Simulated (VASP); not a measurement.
Set up this calculation in VASP 6.6.1, as the native input.

```yaml
Task: single point
Functional: PBE
Potentials_or_basis: VASP PAW PBE potentials, release 64 (F, Sc_sv, Na_pv)
Cutoff: 600 eV
k_mesh: 7 × 7 × 7
Occupations: fermi-dirac, width 0.0879 eV
Spin: no spin polarisation
Dipole_correction: no
Further_INCAR_settings: ALGO = Normal; EDIFF = 1e-06; NBANDS = 40
```

The structure of NaScF6 lies in POSCAR:

```
NaScF6
1.0
    0.0000000000      4.1925400000      4.1925400000
    4.1925400000      0.0000000000      4.1925400000
    4.1925400000      4.1925400000      0.0000000000
F Sc Na
6 1 1
Direct
    0.7880000000      0.2120000000      0.2120000000
    0.2120000000      0.7880000000      0.2120000000
    0.2120000000      0.7880000000      0.7880000000
    0.7880000000      0.2120000000      0.7880000000
    0.2120000000      0.2120000000      0.7880000000
    0.7880000000      0.7880000000      0.2120000000
    0.0000000000      0.0000000000      0.0000000000
    0.5000000000      0.5000000000      0.5000000000
```

One way to write it, as run:

INCAR

```
ALGO     = Normal         # electronic algorithm
EDIFF    = 1E-6           # SCF threshold, eV
ENCUT    = 600            # plane-wave cutoff, eV
GGA      = PE             # functional
GGA_COMPAT= F            
ISIF     = 2              # what is computed and relaxed
ISMEAR   = -1             # smearing method
LASPH    = T              # aspherical terms in the spheres
LCHARG   = F              # write CHGCAR
LREAL    = F              # projectors in reciprocal space
LWAVE    = F              # write WAVECAR
NBANDS   = 40             # bands
NELM     = 120            # most SCF steps
PREC     = Accurate       # precision mode
SIGMA    = 0.0879         # smearing width, eV
```

KPOINTS

```
k-points
0
Gamma
  7 7 7
```

Potentials or basis: VASP PAW PBE potentials, release 64 (F, Sc_sv, Na_pv).

Launch:

```bash
$ cat potpaw_PBE.64/F/POTCAR potpaw_PBE.64/Sc_sv/POTCAR potpaw_PBE.64/Na_pv/POTCAR > POTCAR
$ mpirun -np 1 vasp_std > vasp.out
```

It gave:

```
Pressure               : 23.6 GPa
Largest force          : 6.477 eV/Å
Band gap on the k mesh : zero (bands 30 and 31 overlap by 0.08 eV)
```

Caveat: the cell stands under pressure; forces of over 1 eV/Å act on the atoms, so gaps and moduli don't describe the material at rest.

It took 2.8 min on 1 thread of Intel Xeon 8481C (shared host), peak memory 0.39 GiB.
